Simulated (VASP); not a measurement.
Runs of VASP 6.6.1 on Cr. The structure is that of space group Im-3m (No. 229), or close to it. The cells are those of the table. 

| task | cell | cutoff (eV) | k mesh for the DOS | occupations for the DOS | gap on the mesh (eV) | pressure (GPa) |
| --- | --- | --- | --- | --- | --- | --- |
| single point | a = 2.447 Å, angles 109.5°, 1 atom | 520 | - | - | none | (a) |
| relaxation of cell and atoms | relaxed from a = 2.415 Å, angles 109.5°, 1 atom | 600 | - | - | none | 0.0 |
| electric field gradients | a = 2.415 Å, angles 109.5°, 1 atom | 520 | - | - | none | 0.1 |
| single point | a = 2.415 Å, angles 109.5°, 1 atom | 520 | - | - | none | (b) |
| single point | a = 2.399 Å, angles 109.5°, 1 atom | 520 | - | - | none | 6.5 |
| single point | a = 2.431 Å, angles 109.5°, 1 atom | 520 | - | - | none | -5.6 |

Alike in all rows: level LDA; potentials or basis VASP PAW LDA potentials, release 64 (Cr_pv); no spin polarisation; k mesh 22 × 22 × 22; smearing gaussian 0.05 eV.

Task: Fill in the values left out.

Result: (a) -10.9; (b) 0.2.

Caveats: the run has no spin polarisation; the relaxation stopped at its first step, so nothing moved (some runs).

A gap of «none» marks levels without a gap at the run's occupations.

Timing: 6 timed runs behind this took 32 to 83 s of wall time each (median 51 s), on one MPI rank of AMD EPYC 7R43 (Zen 3). Of these: LDA cell relaxation, 32 s; LDA single point (4 runs), 38 to 52 s each. Launch command: `mpirun -np 1 vasp_std > vasp.out`. This isn't a like-for-like benchmark. The hosts were shared with other jobs.
